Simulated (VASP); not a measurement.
# Na (P6_3/mmc) in VASP: notebook

Na is run at these levels: LDA; tasks: single point.

All numbers are computed with VASP 6.6.1; they aren't measurements. Logs are shortened: lines on timing, memory, paths and dates and some standing lists are left out, and cuts for length are marked.

### Step 1. The cell of the first run

The structure is hexagonal, space group P6_3/mmc (No. 194). Conventional cell: a = 3.716 Å, b = 3.716 Å, c = 6.071 Å, α = 90.00°, β = 90.00°, γ = 120.00°. Within 4.9 Å of Na (site symmetry -6m2) lie 12 Na at 3.72 Å.

This isn't the form of Na at room conditions, which is bcc.

### Step 2. Single point, LDA

Input file INCAR:

```
  PREC = Accurate
  ENCUT = 500
  EDIFF = 1E-6
  ISMEAR = -1
  SIGMA = 0.15
  LREAL = False
  LASPH = True
  NELM = 120
  ALGO = Normal
  ISIF = 2
  LWAVE = False
  LCHARG = True
  GGA = CA
  LELF = True
  LVHAR = True
  NBANDS = 14
  GGA_COMPAT = False
```

Input file KPOINTS:

```
regular mesh
0
Gamma
  9 9 5
```

Input file POSCAR:

```
Na
1.0
    3.7160883536      0.0000000000      0.0000000000
   -1.8580441768      3.2182269208      0.0000000000
    0.0000000000      0.0000000000      6.0708276422
Na
2
Direct
    0.3333333333      0.6666666667      0.2500000000
    0.6666666667      0.3333333333      0.7500000000
```

Potentials or basis: VASP PAW LDA potentials, release 64 (Na_pv).

Launch:

```console
$ cat potpaw_LDA.64/Na_pv/POTCAR > POTCAR
$ mpirun -np 1 vasp_std > vasp.out
```

OUTCAR:

```text
PREC = Accurate
   ENCUT = 500
   EDIFF = 1E-6
   ISMEAR = -1
   LREAL = False
   LASPH = True
   NELM = 120
   ISIF = 2
   GGA = CA

 ion  position               nearest neighbor table
   1  0.333  0.667  0.250-
   2  0.667  0.333  0.750-

  LATTYP: Found a hexagonal cell.
 ALAT       =     3.7160883536
 C/A-ratio  =     1.6336607380

  Lattice vectors:

 A1 = (   3.7160883536,   0.0000000000,   0.0000000000)
 A2 = (  -1.8580441768,   3.2182269208,   0.0000000000)
 A3 = (   0.0000000000,   0.0000000000,   6.0708276422)

Analysis of symmetry for initial positions (statically):
=====================================================================
 Subroutine PRICEL returns:
 Original cell was already a primitive cell.

 Routine SETGRP: Setting up the symmetry group for a
 hexagonal supercell.

 Subroutine GETGRP returns: Found 24 space group operations
 (whereof 12 operations were pure point group operations)
 out of a pool of 24 trial point group operations.

The static configuration has the point symmetry D_3d.
 The point group associated with its full space group is D_6h.

Analysis of symmetry for dynamics (positions and initial velocities):
=====================================================================
 Subroutine PRICEL returns:
 Original cell was already a primitive cell.

 Routine SETGRP: Setting up the symmetry group for a
 hexagonal supercell.

 Subroutine GETGRP returns: Found 24 space group operations
 (whereof 12 operations were pure point group operations)
 out of a pool of 24 trial point group operations.

The dynamic configuration has the point symmetry D_3d.
 The point group associated with its full space group is D_6h.

 Subroutine INISYM returns: Found 24 space group operations
 (whereof 12 operations are pure point group operations),
 and found     1 'primitive' translations

----------------------------------------------------------------------------------------

                                     Primitive cell

  volume of cell :      72.6023

  direct lattice vectors                    reciprocal lattice vectors
     3.716088354  0.000000000  0.000000000     0.269100168  0.155365054  0.000000000
    -1.858044177  3.218226921  0.000000000     0.000000000  0.310730108  0.000000000
     0.000000000  0.000000000  6.070827642     0.000000000  0.000000000  0.164722186

  length of vectors
     3.716088354  3.716088357  6.070827642     0.310730109  0.310730108  0.164722186
[... 89 lines left out ...]
   POTIM  = 0.5000    time-step for ionic-motion
   TEBEG  =    0.0;   TEEND  =   0.0 temperature during run
   PSTRESS=    0.0 pullay stress
   NELECT =      14.0000    total number of electrons
   NUPDOWN=      -1.0000    fix difference up-down
   EMIN   =  10.00;   EMAX   =-10.00  energy-range for DOS
   EFERMI =   0.00;   METHOD = LEGACY
   ISMEAR =    -1;   SIGMA  =   0.15  broadening in eV -4-tet -1-fermi 0-gaus
   EFERMI_NEDOS =   21; number of points for ismear=-14 and -15
   IALGO  =     38    algorithm
   IMIX   =      4    mixing-type and parameters
     AMIX     =   0.40;   BMIX     =  1.00
     AMIX_MAG =   1.60;   BMIX_MAG =  1.00
  volume/ion in A,a.u.               =      36.30       244.97
  Fermi-wavevector in a.u.,A,eV,Ry     =   0.945803  1.787308 12.170998  0.894543
  Thomas-Fermi vector in A             =   2.073740
   LORBIT       =      0    0 simple, 1 ext, 2 COOP (PROOUT), +10 PAW based schemes
   GGA     = CA    functional components
   LHFCALC =     F    Hartree Fock is set to
   AEXX    =    0.0000 exact exchange contribution
   IVDW    =     0    specifies the selected vdW correction
   LEPSILON=     F    determine dielectric tensor
   LRPA    =     F    only Hartree local field effects (RPA)
 non-spin polarized calculation
  energy-cutoff  :      500.00
  volume of cell :       72.60
 maximum number of plane-waves:      1864
 NGX is ok and might be reduce to    28

 number of electron      13.9999986 magnetization

 Free energy of the ion-electron system (eV)
  ---------------------------------------------------
  ext. energy  EPLUGINS =         0.00000000
  ---------------------------------------------------
  free energy    TOTEN  =        -2.93408143 eV

  energy without entropy =       -2.87015308  energy(sigma->0) =       -2.90211725

 E-fermi :   0.2254     XC(G=0):  -6.7865

 val. band max:        0.0522605766   @ k =   0.1111   0.1111   0.2000
 cond. band min:       0.2261920401   @ k =   0.2222   0.0000   0.2000
 fundamental gap:      0.1739314635
 Fermi energy:         0.2253532034

 k-point     1 :       0.0000    0.0000    0.0000
  band No.  band energies     occupation
      1     -24.7431      2.00000
      2     -24.7107      2.00000
      3     -24.7107      2.00000
      4     -24.7053      2.00000
      5     -24.7053      2.00000
      6     -24.7047      2.00000
      7      -3.1095      2.00000
      8       0.7990      0.04274
      9       1.1510      0.00417
     10      10.2852      0.00000
     11      10.2852      0.00000
     12      10.6060      0.00000
     13      10.6060      0.00000
     14      10.8196      0.00000
[... 377 lines left out ...]
      1     -24.7329      2.00000
      2     -24.7318      2.00000
      3     -24.7318      2.00000
      4     -24.7238      2.00000
      5     -24.7161      2.00000
      6     -24.7161      2.00000
      7       1.7125      0.00010
      8       1.8656      0.00004
      9       1.8656      0.00004
     10       3.9904      0.00000
     11       4.3987      0.00000
     12       4.3987      0.00000
     13       7.0534      0.00000
     14       7.7739      0.00000

 [... further k-points ...]

------------------------ aborting loop because EDIFF is reached ----------------------------------------

  FORCE on cell =-STRESS in cart. coord.  units (eV):
  Direction    XX          YY          ZZ          XY          YZ          ZX
  --------------------------------------------------------------------------------------
  -------------------------------------------------------------------------------------
  Total       -0.3061401     -0.3061401     -0.2064467      0.0000000      0.0000000      0.0000000
  in kB       -6.7558529     -6.7558529     -4.5558336      0.0000000      0.0000000      0.0000000
  external PRESSURE =      -6.0225132 kB  Pullay stress =       0.0000000 kB

 VOLUME and BASIS-vectors are now :
 -----------------------------------------------------------------------------
  energy-cutoff  :      500.00
  volume of cell :       72.60
      direct lattice vectors                 reciprocal lattice vectors
     3.716088354  0.000000000  0.000000000     0.269100168  0.155365054  0.000000000
    -1.858044177  3.218226921  0.000000000     0.000000000  0.310730108  0.000000000
     0.000000000  0.000000000  6.070827642     0.000000000  0.000000000  0.164722186

 POSITION                                       TOTAL-FORCE (eV/Angst)
 -----------------------------------------------------------------------------------
     -0.00000      2.14548      1.51771         0.000000      0.000000     -0.000000
      1.85804      1.07274      4.55312        -0.000000     -0.000000      0.000000
 -----------------------------------------------------------------------------------
    total drift:                               -0.000000      0.000000      0.000000

  FREE ENERGIE OF THE ION-ELECTRON SYSTEM (eV)
  ---------------------------------------------------
  free  energy   TOTEN  =        -2.9340814282 eV

  energy  without entropy=       -2.8701530795  energy(sigma->0) =       -2.90211725
```

It took 18 s on 1 thread of Intel Xeon Platinum 8375C at 2.90GHz (Ice Lake), shared host; peak memory 0.16 GiB.

Results:

```yaml
Free_energy: -2.9341 eV
Pressure: -0.6 GPa
Band_gap_on_the_k_mesh: zero (bands 7 and 8 overlap by 3.78 eV)
```

### Step 3. Single point, LDA

This run uses another cell than the first one, of 37.81 Å³/atom.

Input file INCAR:

```
SYSTEM = Na
PREC = Accurate ; ENCUT = 500
EDIFF = 1E-6 ; ISMEAR = -1
SIGMA = 0.15 ; LREAL = .False.
LASPH = .True. ; NELM = 120
ALGO = Normal ; ISIF = 2
LWAVE = .False. ; LCHARG = .True.
LELF = .True. ; LVHAR = .True.
NBANDS = 14 ; GGA_COMPAT = .False.
```

Input file KPOINTS:

```
Automatic mesh
0
Gamma
  9 9 5
  0 0 0
```

Input file POSCAR:

```
Na
1.0
    3.7670000000      0.0000000000      0.0000000000
   -1.8835000000      3.2623177000      0.0000000000
    0.0000000000      0.0000000000      6.1540000000
Na
2
Direct
    0.3333333333      0.6666666667      0.2500000000
    0.6666666667      0.3333333333      0.7500000000
```

Potentials or basis: VASP PAW LDA potentials, release 64 (Na_pv).

Launch:

```console
$ cat potpaw_LDA.64/Na_pv/POTCAR > POTCAR
$ mpirun -np 1 vasp_std > vasp.out
```

OUTCAR:

```text
SYSTEM = Na
   PREC = Accurate
   ENCUT = 500
   EDIFF = 1E-6
   ISMEAR = -1
   LREAL = .False.
   LASPH = .True.
   NELM = 120
   ISIF = 2

 ion  position               nearest neighbor table
   1  0.333  0.667  0.250-
   2  0.667  0.333  0.750-

  LATTYP: Found a hexagonal cell.
 ALAT       =     3.7670000000
 C/A-ratio  =     1.6336607380

  Lattice vectors:

 A1 = (   3.7670000000,   0.0000000000,   0.0000000000)
 A2 = (  -1.8835000000,   3.2623177000,   0.0000000000)
 A3 = (   0.0000000000,   0.0000000000,   6.1540000000)

Analysis of symmetry for initial positions (statically):
=====================================================================
 Subroutine PRICEL returns:
 Original cell was already a primitive cell.

 Routine SETGRP: Setting up the symmetry group for a
 hexagonal supercell.

 Subroutine GETGRP returns: Found 24 space group operations
 (whereof 12 operations were pure point group operations)
 out of a pool of 24 trial point group operations.

The static configuration has the point symmetry D_3d.
 The point group associated with its full space group is D_6h.

Analysis of symmetry for dynamics (positions and initial velocities):
=====================================================================
 Subroutine PRICEL returns:
 Original cell was already a primitive cell.

 Routine SETGRP: Setting up the symmetry group for a
 hexagonal supercell.

 Subroutine GETGRP returns: Found 24 space group operations
 (whereof 12 operations were pure point group operations)
 out of a pool of 24 trial point group operations.

The dynamic configuration has the point symmetry D_3d.
 The point group associated with its full space group is D_6h.

 Subroutine INISYM returns: Found 24 space group operations
 (whereof 12 operations are pure point group operations),
 and found     1 'primitive' translations

[... 120 lines left out ...]
   LHFCALC =     F    Hartree Fock is set to
   AEXX    =    0.0000 exact exchange contribution
   IVDW    =     0    specifies the selected vdW correction
   LEPSILON=     F    determine dielectric tensor
   LRPA    =     F    only Hartree local field effects (RPA)
 non-spin polarized calculation
  energy-cutoff  :      500.00
  volume of cell :       75.63
 maximum number of plane-waves:      1941
 NGX is ok and might be reduce to    28

 number of electron      14.0000012 magnetization

 Free energy of the ion-electron system (eV)
  ---------------------------------------------------
  ext. energy  EPLUGINS =         0.00000000
  ---------------------------------------------------
  free energy    TOTEN  =        -2.91979798 eV

  energy without entropy =       -2.85401656  energy(sigma->0) =       -2.88690727

 E-fermi :   0.1108     XC(G=0):  -6.6722

 val. band max:       -0.0575788842   @ k =   0.1111   0.1111   0.2000
 cond. band min:       0.1121828927   @ k =   0.2222   0.0000   0.2000
 fundamental gap:      0.1697617769
 Fermi energy:         0.1107512953

 k-point     1 :       0.0000    0.0000    0.0000
  band No.  band energies     occupation
      1     -24.8843      2.00000
      2     -24.8563      2.00000
      3     -24.8563      2.00000
      4     -24.8517      2.00000
      5     -24.8517      2.00000
      6     -24.8511      2.00000
      7      -3.1364      2.00000
      8       0.6833      0.04305
      9       0.9967      0.00543
     10       9.9468      0.00000
     11       9.9468      0.00000
     12      10.2157      0.00000
     13      10.2157      0.00000
     14      10.4787      0.00000
[... 377 lines left out ...]
      1     -24.8755      2.00000
      2     -24.8746      2.00000
      3     -24.8746      2.00000
      4     -24.8677      2.00000
      5     -24.8610      2.00000
      6     -24.8610      2.00000
      7       1.5814      0.00011
      8       1.7049      0.00005
      9       1.7049      0.00005
     10       3.8058      0.00000
     11       4.1632      0.00000
     12       4.1632      0.00000
     13       6.7956      0.00000
     14       7.4245      0.00000

 [... further k-points ...]

------------------------ aborting loop because EDIFF is reached ----------------------------------------

  FORCE on cell =-STRESS in cart. coord.  units (eV):
  Direction    XX          YY          ZZ          XY          YZ          ZX
  --------------------------------------------------------------------------------------
  -------------------------------------------------------------------------------------
  Total       -0.4309629     -0.4309629     -0.3384804      0.0000000      0.0000000     -0.0000000
  in kB       -9.1300060     -9.1300060     -7.1707518      0.0000000      0.0000000     -0.0000000
  external PRESSURE =      -8.4769212 kB  Pullay stress =       0.0000000 kB

 VOLUME and BASIS-vectors are now :
 -----------------------------------------------------------------------------
  energy-cutoff  :      500.00
  volume of cell :       75.63
      direct lattice vectors                 reciprocal lattice vectors
     3.767000000  0.000000000  0.000000000     0.265463233  0.153265269  0.000000000
    -1.883500000  3.262317700  0.000000000     0.000000000  0.306530538  0.000000000
     0.000000000  0.000000000  6.154000000     0.000000000  0.000000000  0.162495938

 POSITION                                       TOTAL-FORCE (eV/Angst)
 -----------------------------------------------------------------------------------
     -0.00000      2.17488      1.53850         0.000000     -0.000000     -0.000000
      1.88350      1.08744      4.61550        -0.000000      0.000000      0.000000
 -----------------------------------------------------------------------------------
    total drift:                               -0.000000      0.000000      0.000000

  FREE ENERGIE OF THE ION-ELECTRON SYSTEM (eV)
  ---------------------------------------------------
  free  energy   TOTEN  =        -2.9197979796 eV

  energy  without entropy=       -2.8540165577  energy(sigma->0) =       -2.88690727
```

OSZICAR:

```text
N       E                     dE             d eps       ncg     rms          rms(c)
DAV:   1     0.973353283252E+02    0.97335E+02   -0.75140E+03  1008   0.913E+02
DAV:   2     0.643649278848E+00   -0.96692E+02   -0.95739E+02  1044   0.268E+02
DAV:   3    -0.287418535199E+01   -0.35178E+01   -0.35151E+01  1248   0.585E+01
DAV:   4    -0.292150557882E+01   -0.47320E-01   -0.47318E-01  1206   0.728E+00
DAV:   5    -0.292256945129E+01   -0.10639E-02   -0.10639E-02  1230   0.111E+00    0.272E-01
DAV:   6    -0.292077447167E+01    0.17950E-02   -0.14110E-03  1242   0.509E-01    0.180E-01
DAV:   7    -0.291982780142E+01    0.94667E-03   -0.20706E-03  1230   0.520E-01    0.295E-02
DAV:   8    -0.291979741077E+01    0.30391E-04   -0.23336E-04  1260   0.257E-01    0.466E-03
DAV:   9    -0.291979797960E+01   -0.56883E-06   -0.44688E-06  1182   0.318E-02
   1 F= -.29197980E+01 E0= -.28869073E+01  d E =-.657814E-01
```

stdout:

```text
POSCAR found type information on POSCAR Na
 POSCAR found :  1 types and       2 ions
 scaLAPACK will be used
 LDA part: xc-table for (Slater(with rela. corr.)+CA(PZ))
 , standard interpolation
 POSCAR, INCAR and KPOINTS ok, starting setup
 FFT: planning ... GRIDC
 FFT: planning ... GRID_SOFT
 FFT: planning ... GRID
 WAVECAR not read
 entering main loop
```

Run time: 38 s. Hardware: 1 thread of Intel Xeon 8481C, shared host; peak memory 0.16 GiB.

What came out:

* Free energy: -2.9198 eV
* Pressure: -0.8 GPa
* Band gap on the k mesh: zero (bands 7 and 8 overlap by 3.70 eV)

Stress tensor (GPa, compression positive):
```
-0.91  0.00  0.00
 0.00 -0.91  0.00
 0.00  0.00 -0.72
```

Levels at points of the mesh, in eV from the Fermi level:
| k point | band 5 | band 6 | band 7 | band 8 | band 9 | band 10 |
| --- | --- | --- | --- | --- | --- | --- |
| (0.00, 0.00, 0.00) | -24.96 | -24.96 | -3.25 | 0.57 | 0.89 | 9.84 |

### Step 4. Single point, LDA

This run uses another cell than the first one, of 34.79 Å³/atom.

Input file INCAR:

```
PREC = Accurate
ENCUT = 500
EDIFF = 1E-6
ISMEAR = -1
SIGMA = 0.15
LREAL = F
LASPH = T
NELM = 120
ALGO = Normal
ISIF = 2
LWAVE = F
LCHARG = T
GGA = CA
LELF = T
LVHAR = T
NBANDS = 14
GGA_COMPAT = F
```

Input file KPOINTS:

```
Automatic mesh
0
Gamma
  9 9 5
```

Input file POSCAR:

```
Na
1.0
    3.6637421084      0.0000000000      0.0000000000
   -1.8318710542      3.1728937426      0.0000000000
    0.0000000000      0.0000000000      5.9853116366
Na
2
Direct
    0.3333333333      0.6666666667      0.2500000000
    0.6666666667      0.3333333333      0.7500000000
```

Launch:

```console
$ cat potpaw_LDA.64/Na_pv/POTCAR > POTCAR
$ mpirun -np 1 vasp_std > vasp.out
```

Wall time 16 s (1 thread of Intel Xeon 8481C, shared host); peak memory 0.16 GiB.

The run converged. Its results:

| Item | Value |
| --- | --- |
| Free energy | -2.9432 eV |
| Pressure | -0.3 GPa |
| Band gap on the k mesh | zero (bands 7 and 8 overlap by 3.85 eV) |

Stress tensor (GPa, compression positive):
```
-0.40  0.00  0.00
 0.00 -0.40  0.00
 0.00  0.00 -0.15
```

Levels at points of the mesh, in eV from the Fermi level:
```tsv
k point	band 5	band 6	band 7	band 8	band 9	band 10
(0.00, 0.00, 0.00)	-24.90	-24.90	-3.43	0.58	0.97	10.30
```

(Part 1 of 2 ends here.)

The gap in the log of VASP goes by the Fermi energy; the results here count the filled bands.